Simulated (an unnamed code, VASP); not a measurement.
# WC: VASP beside the unnamed code

```xyz
10
Lattice="2.8276 0.0000 0.0000 0.0000 2.8984 0.0000 0.0000 0.0000 26.7138" Properties=species:S:1:pos:R:3 pbc="T T T"
W     0.0000    1.4492    7.5000
W     0.0000    0.0000   10.0101
W     0.0000    1.4492   12.5202
W     0.0000    0.0000   15.0303
W     0.0000    1.4492   17.5404
C     1.4138    1.4492    9.1734
C     1.4138    0.0000   11.6835
C     1.4138    1.4492   14.1936
C     1.4138    0.0000   16.7037
C     1.4138    1.4492   19.2138
```

Alike in both runs: task single point; functional PBEsol; k mesh 12 × 12 × 1; occupations gaussian, width 0.1 eV; no spin polarisation.

```csv
,VASP,unnamed code
version,VASP 6.6.1,unnamed code
potentials or method,"VASP PAW PBE potentials, release 64 (W_sv, C)","scalar-relativistic, plane waves, PAW"
plane-wave cutoff (eV),520,420
valence electrons in the cell,90,90
```

The unnamed code gave:

| Property | Result |
| --- | --- |
| gap on the k mesh at the Fermi level (eV) | none |
| rms of the force components (eV/Å) | 0.721 |

Question: What did VASP give for the same quantities?

Answer: gap on the k mesh at the Fermi level (eV): none; rms of the force components (eV/Å): 0.716.

VASP's potentials were made for PBE, not for PBEsol. A gap of «none» marks a metal or a gap that the smearing closes. The unnamed code's warnings: xc potential rough in thin density.

Neither program's run includes spin-orbit coupling.

Run times:

- unnamed code: 151 s of wall time on 1 thread of an Arm Neoverse N1, started by `dft run input.yaml --threads 1 --pin off --max-ram 2560MiB --backend cpu --events-out ev --progress --plain --runs-dir out`.

Each run was timed once on a shared host, so it is rough. A time includes anything else that the run computed. The unnamed code was a development build.
